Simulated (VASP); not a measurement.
A run of VASP 6.6.1:

The input INCAR:

```
SYSTEM = YN
ALGO = Normal
EDIFF = 1E-6
ENCUT = 600
GGA = PE
GGA_COMPAT = .FALSE.
ISIF = 2
ISMEAR = 0
LASPH = .TRUE.
LCHARG = .FALSE.
LREAL = .FALSE.
LWAVE = .FALSE.
NBANDS = 15
NELM = 120
PREC = Accurate
SIGMA = 0.02
```

KPOINTS

```
k-points
0
G
  9 9 9
  0 0 0
```

Contents of POSCAR:

```
YN
1.0
    0.0000000000      2.6479930000      2.6479930000
    2.6479930000      0.0000000000      2.6479930000
    2.6479930000      2.6479930000      0.0000000000
Y N
1 1
Direct
    0.0000000000      0.0000000000      0.0000000000
    0.2500000000      0.2500000000      0.2500000000
```

Potentials or basis: VASP PAW PBE potentials, release 64 (Y_sv, N).

Run with:

```bash
$ cat potpaw_PBE.64/Y_sv/POTCAR potpaw_PBE.64/N/POTCAR > POTCAR
$ mpirun -np 1 vasp_std > vasp.out
```

Hardware: 1 thread of Intel(R) Xeon(R) Platinum 8559C (Emerald Rapids) (shared host).

Question: Estimate the wall time of this run.

Answer: Wall time 16 s on 1 thread of Intel(R) Xeon(R) Platinum 8559C (Emerald Rapids) (shared host), peak memory 0.19 GiB. Counts: scf iterations 13, k points 35.
